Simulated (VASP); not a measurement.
# CdTe: single point with PBE

The system is CdTe.

```
Cd Te
1.0
     0.00000    3.27671    3.27671
     3.27671    0.00000    3.27671
     3.27671    3.27671    0.00000
Cd Te
1 1
Cartesian
  0.0000 0.0000 0.0000
  1.6384 1.6384 1.6384
```

```json
{
 "Program": "VASP 6.6.1",
 "Task": "single point",
 "Functional": "PBE",
 "Potentials or basis": "VASP PAW PBE potentials, release 64 (Cd, Te)",
 "Cutoff": "500 eV",
 "k mesh": "8 × 8 × 8",
 "Occupations": "gaussian, width 0.01 eV",
 "Spin": "no spin polarisation"
}
```

| Item | Value |
| --- | --- |
| Pressure | 1.2 GPa |
| Band gap on the k mesh | 0.67 eV |

Levels at points of the mesh, in eV from the valence-band top:
| k point | band 6 | band 7 | band 8 | band 9 | band 10 | band 11 | band 12 | band 13 |
| --- | --- | --- | --- | --- | --- | --- | --- | --- |
| (0.00, 0.00, 0.00) | -7.94 | 0.00 | 0.00 | 0.00 | 0.67 | 4.62 | 4.62 | 4.62 |
| (0.50, 0.00, 0.00) | -7.61 | -4.24 | -0.73 | -0.73 | 1.79 | 5.20 | 5.20 | 7.05 |
| (0.50, 0.50, 0.00) | -7.49 | -4.15 | -1.75 | -1.75 | 2.67 | 2.68 | 8.66 | 8.96 |

It took 20 s on 1 thread of Intel Xeon 8481C (shared host), peak memory 0.22 GiB.

Caveat: semilocal functionals underestimate gaps, and a narrow one can read as zero; spin-orbit coupling is left out, which moves the levels of the heavy elements.
